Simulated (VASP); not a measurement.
# Co (Fm-3m) in VASP: a series of runs, part 2 of 2

VASP 6.6.1.

**4. Single point, LDA**

Contents of INCAR:

```
  PREC = Accurate
  ENCUT = 600
  EDIFF = 1E-6
  ISMEAR = -5
  SIGMA = 0.1
  LREAL = F
  LASPH = T
  NELM = 120
  ALGO = Normal
  ISIF = 2
  LWAVE = F
  LCHARG = F
  NBANDS = 14
  GGA_COMPAT = F
```

Contents of KPOINTS:

```
regular mesh
0
Gamma
  8 8 8
```

Contents of POSCAR:

```
Co
1.0
    0.0000000000      1.6869460668      1.6869460668
    1.6869460668      0.0000000000      1.6869460668
    1.6869460668      1.6869460668      0.0000000000
Co
1
Direct
    0.0000000000      0.0000000000      0.0000000000
```

Potentials or basis: VASP PAW LDA potentials, release 64 (Co_sv).

Run with:

```console
cat potpaw_LDA.64/Co_sv/POTCAR > POTCAR
mpirun -np 1 vasp_std > vasp.out
```

OUTCAR:

```text
PREC = Accurate
   ENCUT = 600
   EDIFF = 1E-6
   ISMEAR = -5
   LREAL = F
   LASPH = T
   NELM = 120
   ISIF = 2

 ion  position               nearest neighbor table
   1  0.000  0.000  0.000-

  LATTYP: Found a face centered cubic cell.
 ALAT       =     3.3738921336

  Lattice vectors:

 A1 = (   0.0000000000,   1.6869460668,   1.6869460668)
 A2 = (   1.6869460668,   0.0000000000,   1.6869460668)
 A3 = (   1.6869460668,   1.6869460668,   0.0000000000)

Analysis of symmetry for initial positions (statically):
=====================================================================
 Subroutine PRICEL returns:
 Original cell was already a primitive cell.

 Routine SETGRP: Setting up the symmetry group for a
 face centered cubic supercell.

 Subroutine GETGRP returns: Found 48 space group operations
 (whereof 48 operations were pure point group operations)
 out of a pool of 48 trial point group operations.

The static configuration has the point symmetry O_h .

Analysis of symmetry for dynamics (positions and initial velocities):
=====================================================================
 Subroutine PRICEL returns:
 Original cell was already a primitive cell.

 Routine SETGRP: Setting up the symmetry group for a
 face centered cubic supercell.

 Subroutine GETGRP returns: Found 48 space group operations
 (whereof 48 operations were pure point group operations)
 out of a pool of 48 trial point group operations.

The dynamic configuration has the point symmetry O_h .

 Subroutine INISYM returns: Found 48 space group operations
 (whereof 48 operations are pure point group operations),
 and found     1 'primitive' translations

----------------------------------------------------------------------------------------

                                     Primitive cell

  volume of cell :       9.6014

  direct lattice vectors                    reciprocal lattice vectors
     0.000000000  1.686946067  1.686946067    -0.296393589  0.296393589  0.296393589
     1.686946067  0.000000000  1.686946067     0.296393589 -0.296393589  0.296393589
     1.686946067  1.686946067  0.000000000     0.296393589  0.296393589 -0.296393589

  length of vectors
     2.385702007  2.385702007  2.385702007     0.513368756  0.513368756  0.513368756

  position of ions in fractional coordinates (direct lattice)
     0.000000000  0.000000000  0.000000000

  ion indices of the primitive-cell ions
   primitive index   ion index
                 1           1

----------------------------------------------------------------------------------------

 KPOINTS: regular mesh

Automatic generation of k-mesh.
 Grid dimensions read from file:
 generate k-points for:    8    8    8

 Generating k-lattice:

  Cartesian coordinates                     Fractional coordinates (reciprocal lattice)
    -0.037049199  0.037049199  0.037049199     0.125000000  0.000000000  0.000000000
     0.037049199 -0.037049199  0.037049199     0.000000000  0.125000000  0.000000000
     0.037049199  0.037049199 -0.037049199     0.000000000  0.000000000  0.125000000

  Length of vectors
     0.064171095  0.064171095  0.064171095

  Shift w.r.t. Gamma in fractional coordinates (k-lattice)
     0.000000000  0.000000000  0.000000000

 TETIRR: Found     76 inequivalent tetrahedra from     3072

 Subroutine IBZKPT returns following result:
 ===========================================

 Found     29 irreducible k-points:

 Following reciprocal coordinates:
            Coordinates               Weight
  0.000000  0.000000  0.000000      1.000000
  0.125000  0.000000  0.000000      8.000000
  0.250000  0.000000  0.000000      8.000000
  0.375000  0.000000  0.000000      8.000000
  0.500000  0.000000  0.000000      4.000000
  0.125000  0.125000  0.000000      6.000000
[... 16 lines left out ...]
  0.500000  0.250000  0.125000     48.000000
 -0.375000  0.250000  0.125000     24.000000
 [... further k-points ...]
   k-points           NKPTS =     29   k-points in BZ     NKDIM =     29   number of bands    NBANDS=     14
   number of dos      NEDOS =    301   number of ions     NIONS =      1
   total plane-waves  NPLWV =   8000
   dimension x,y,z NGX =    20 NGY =   20 NGZ =   20
   dimension x,y,z NGXF=    40 NGYF=   40 NGZF=   40
   ions per type =               1
   NGX,Y,Z   is equivalent  to a cutoff of  13.94, 13.94, 13.94 a.u.
   NGXF,Y,Z  is equivalent  to a cutoff of  27.87, 27.87, 27.87 a.u.
 SYSTEM =  unknown system
   PREC   = accura    normal or accurate (medium, high low for compatibility)
   ISTART =      0    job   : 0-new  1-cont  2-samecut
   ICHARG =      2    charge: 1-file 2-atom 10-const
   ISPIN  =      1    spin polarized calculation?
   LNONCOLLINEAR =      F non collinear calculations
   LSORBIT =      F    spin-orbit coupling
   LASPH  =      T    aspherical Exc in radial PAW
   ENCUT  =  600.0 eV  44.10 Ry    6.64 a.u.   4.76  4.76  4.76*2*pi/ulx,y,z
   NELM   =    120;   NELMIN=  2; NELMDL= -5     # of ELM steps
   EDIFF  = 0.1E-05   stopping-criterion for ELM
   LREAL  =      F    real-space projection
   EDIFFG = 0.1E-04   stopping-criterion for IOM
   NSW    =      0    number of steps for IOM
   IBRION =     -1    ionic relax: 0-MD 1-quasi-New 2-CG
   NFREE  =      0    steps in history (QN), initial steepest desc. (CG)
   ISIF   =      2    stress and relaxation
   ISYM   =      2    0-nonsym 1-usesym 2-fastsym
   POTIM  = 0.5000    time-step for ionic-motion
   TEBEG  =    0.0;   TEEND  =   0.0 temperature during run
   PSTRESS=    0.0 pullay stress
   NELECT =      17.0000    total number of electrons
   NUPDOWN=      -1.0000    fix difference up-down
   EMIN   =  10.00;   EMAX   =-10.00  energy-range for DOS
   EFERMI =   0.00;   METHOD = LEGACY
   ISMEAR =    -5;   SIGMA  =   0.10  broadening in eV -4-tet -1-fermi 0-gaus
   EFERMI_NEDOS =   21; number of points for ismear=-14 and -15
   IALGO  =     38    algorithm
   IMIX   =      4    mixing-type and parameters
     AMIX     =   0.40;   BMIX     =  1.00
     AMIX_MAG =   1.60;   BMIX_MAG =  1.00
  volume/ion in A,a.u.               =       9.60        64.79
  Fermi-wavevector in a.u.,A,eV,Ry     =   1.980523  3.742646 53.368475  3.922472
  Thomas-Fermi vector in A             =   3.000847
   LORBIT       =      0    0 simple, 1 ext, 2 COOP (PROOUT), +10 PAW based schemes
   GGA     = CA    functional components
   LHFCALC =     F    Hartree Fock is set to
   AEXX    =    0.0000 exact exchange contribution
   IVDW    =     0    specifies the selected vdW correction
   LEPSILON=     F    determine dielectric tensor
   LRPA    =     F    only Hartree local field effects (RPA)
 non-spin polarized calculation
 Fermi weights with tetrahedron method with Bloechl corrections
  energy-cutoff  :      600.00
  volume of cell :        9.60
 maximum number of plane-waves:       332
   NGX =  9   NGY =  9   NGZ =  9

 number of electron      16.9999994 magnetization

 Free energy of the ion-electron system (eV)
  ---------------------------------------------------
  ext. energy  EPLUGINS =         0.00000000
  ---------------------------------------------------
  free energy    TOTEN  =        -8.07742143 eV

  energy without entropy =       -8.07742143  energy(sigma->0) =       -8.07742143

 E-fermi :  13.6455     XC(G=0): -15.1285

 val. band max:       14.0092632979   @ k =   0.5000   0.5000   0.0000
 cond. band min:      13.6016609422   @ k =  -0.3750   0.1250   0.0000
 fundamental gap:     -0.4076023557
 Fermi energy:        13.6454980068

 k-point     1 :       0.0000    0.0000    0.0000
  band No.  band energies     occupation
      1     -80.6345      2.00000
      2     -44.1716      2.00000
      3     -44.1716      2.00000
      4     -44.1716      2.00000
      5       3.9739      2.00000
      6      11.4227      2.00000
      7      11.4227      2.00000
      8      11.4227      2.00000
      9      12.9970      2.00000
     10      12.9970      2.00000
     11      37.5303      0.00000
     12      42.9417      0.00000
     13      42.9417      0.00000
     14      42.9417      0.00000
[... 375 lines left out ...]
 k-point    24 :      -0.3750    0.2500    0.1250
  band No.  band energies     occupation
      1     -80.5173      2.00000
      2     -44.6208      2.00000
      3     -44.3769      2.00000
      4     -44.2850      2.00000
      5       9.3177      2.00000
      6      10.2876      2.00000
      7      11.2180      2.00000
      8      12.2327      2.00000
      9      13.8806     -0.17231
     10      18.0826      0.00000
     11      21.6340      0.00000
     12      31.2177      0.00000
     13      32.7889      0.00000
     14      41.0942      0.00000

 [... further k-points ...]
[... 5 lines left out ...]
  --------------------------------------------------------------------------------------
  -------------------------------------------------------------------------------------
  Total       -0.2171251     -0.2171251     -0.2171251      0.0000000      0.0000000      0.0000000
  in kB      -36.2315512    -36.2315512    -36.2315512      0.0000000      0.0000000      0.0000000
  external PRESSURE =     -36.2315512 kB  Pullay stress =       0.0000000 kB

 VOLUME and BASIS-vectors are now :
 -----------------------------------------------------------------------------
  energy-cutoff  :      600.00
  volume of cell :        9.60
      direct lattice vectors                 reciprocal lattice vectors
     0.000000000  1.686946067  1.686946067    -0.296393589  0.296393589  0.296393589
     1.686946067  0.000000000  1.686946067     0.296393589 -0.296393589  0.296393589
     1.686946067  1.686946067  0.000000000     0.296393589  0.296393589 -0.296393589

 POSITION                                       TOTAL-FORCE (eV/Angst)
 -----------------------------------------------------------------------------------
      0.00000      0.00000      0.00000         0.000000      0.000000      0.000000
 -----------------------------------------------------------------------------------
    total drift:                                0.000000     -0.000000      0.000000

  FREE ENERGIE OF THE ION-ELECTRON SYSTEM (eV)
  ---------------------------------------------------
  free  energy   TOTEN  =        -8.0774214279 eV

  energy  without entropy=       -8.0774214279  energy(sigma->0) =       -8.07742143
```

OSZICAR:

```text
N       E                     dE             d eps       ncg     rms          rms(c)
DAV:   1     0.165036305945E+03    0.16504E+03   -0.94629E+03   946   0.427E+03
DAV:   2    -0.448962634345E+01   -0.16953E+03   -0.16097E+03  1162   0.753E+02
DAV:   3    -0.943348862917E+01   -0.49439E+01   -0.48823E+01  1008   0.115E+02
DAV:   4    -0.951448962766E+01   -0.81001E-01   -0.80761E-01  1012   0.119E+01
DAV:   5    -0.951816685888E+01   -0.36772E-02   -0.36774E-02  1118   0.266E+00    0.127E+01
DAV:   6    -0.842858171446E+01    0.10896E+01   -0.60628E+00   854   0.108E+02    0.686E+00
DAV:   7    -0.809588093646E+01    0.33270E+00   -0.10132E+00   890   0.439E+01    0.116E+00
DAV:   8    -0.807983549593E+01    0.16045E-01   -0.10805E-02  1254   0.286E+00    0.394E-01
DAV:   9    -0.807739523929E+01    0.24403E-02   -0.23249E-03  1082   0.218E+00    0.663E-02
DAV:  10    -0.807742461143E+01   -0.29372E-04   -0.82224E-05  1098   0.210E-01    0.240E-02
DAV:  11    -0.807741992171E+01    0.46897E-05   -0.67894E-06   946   0.117E-01    0.451E-03
DAV:  12    -0.807742143178E+01   -0.15101E-05   -0.29817E-07   424   0.259E-02    0.143E-03
DAV:  13    -0.807742142787E+01    0.39140E-08   -0.44146E-08   424   0.592E-03
   1 F= -.80774214E+01 E0= -.80774214E+01  d E =0.000000E+00
```

stdout:

```text
POSCAR found type information on POSCAR Co
 POSCAR found :  1 types and       1 ions
 scaLAPACK will be used
 LDA part: xc-table for (Slater(with rela. corr.)+CA(PZ))
 , standard interpolation
 POSCAR, INCAR and KPOINTS ok, starting setup
 FFT: planning ... GRIDC
 FFT: planning ... GRID_SOFT
 FFT: planning ... GRID
 WAVECAR not read
 entering main loop
 -----------------------------------------------------------------------------
|                                                                             |
|           W    W    AA    RRRRR   N    N  II  N    N   GGGG   !!!           |
|           W    W   A  A   R    R  NN   N  II  NN   N  G    G  !!!           |
|           W    W  A    A  R    R  N N  N  II  N N  N  G       !!!           |
|           W WW W  AAAAAA  RRRRR   N  N N  II  N  N N  G  GGG   !            |
|           WW  WW  A    A  R   R   N   NN  II  N   NN  G    G                |
|           W    W  A    A  R    R  N    N  II  N    N   GGGG   !!!           |
|                                                                             |
|     Tetrahedron method does not include variations of the Fermi             |
|     occupations, so forces and stress will be inaccurate. We suggest        |
|     using a different smearing scheme ISMEAR = 1 or 2 for metals in         |
|     relaxations.                                                            |
|                                                                             |
 -----------------------------------------------------------------------------
```

Wall time 4 s (1 thread of Intel Xeon Platinum 8375C at 2.90GHz (Ice Lake), shared host); peak memory 0.11 GiB.

Results:

```
Free energy : -8.0774 eV
Pressure    : -3.6 GPa
```

Levels at points of the mesh, in eV from the Fermi level:
```tsv
k point	band 5	band 6	band 7	band 8	band 9	band 10	band 11	band 12
(0.00, 0.00, 0.00)	-9.67	-2.22	-2.22	-2.22	-0.65	-0.65	23.88	29.30
(0.50, 0.00, 0.00)	-5.42	-2.27	-2.27	-0.29	0.35	0.35	7.76	22.49
(0.50, 0.50, 0.00)	-5.41	-4.72	0.36	0.59	0.59	2.83	11.43	16.23
```

Caveat: the k points lie up to 0.40 Å⁻¹ apart; the run has no spin polarisation; tetrahedron occupations give inexact forces and stress in metals.

**5. Summary**

```tsv
task	potentials or basis	cell	cutoff (eV)	second run	gap on the mesh (eV)	pressure (GPa)
single point	VASP PAW LDA potentials, release 64 (Co)	a = 2.386 Å, angles 60.0°, 1 atom	520	-	none	-1.0
relaxation of cell and atoms	VASP PAW LDA potentials, release 64 (Co)	relaxed from a = 2.537 Å, angles 60.0°, 1 atom	600	-	none	0.0
single point	VASP PAW LDA potentials, release 64 (Co_sv)	a = 2.386 Å, angles 60.0°, 1 atom	600	valence_matched	none	-3.6
```

Alike in all rows: level LDA; no spin polarisation; k mesh 8 × 8 × 8; smearing tetrahedron.

Caveats: all runs use coarse meshes; the run has no spin polarisation; tetrahedron occupations give inexact forces and stress in metals.

Total energies depend on the potentials used, so only differences within one code and one set of settings carry meaning.
